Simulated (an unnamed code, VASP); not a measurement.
Au: VASP beside the unnamed code

```
Au
1.0
     0.00000    2.74703    2.74703
     2.74703    0.00000    2.74703
     2.74703    2.74703    0.00000
Au
2
Direct
  0.50000 0.50000 0.50000
  0.75000 0.75000 0.75000
```

Alike in both runs: task relaxation of cell and atoms; functional r2SCAN; k mesh 6 × 6 × 6; occupations gaussian, width 0.1 eV; no spin polarisation.

```csv
,VASP,unnamed code
version,VASP 6.6.1,unnamed code
potentials or method,"VASP PAW PBE potentials, release 64 (Au), cutoff 600 eV","scalar-relativistic, plane waves, PAW"
valence electrons in the cell,22,38
```

```csv
,VASP,unnamed code,unnamed code less VASP
"gap on the k mesh at the Fermi level, each at its own relaxed structure (eV)",none,none,-
relaxed volume (Å³/atom),28.19,28.15,-0.045
relaxed length of the cell vector where the two differ most in proportion (Å),4.304,4.302,-0.0023
```

VASP's potentials were made for PBE, not for r2SCAN. A gap of «none» marks a metal or a gap that the smearing closes. VASP's potentials hold 22 valence electrons a cell and the unnamed code's 38, so a difference there can come from the potentials and not from the codes.

Spin-orbit coupling is off throughout. Noted on VASP's run: the volume moved by over 15 %.
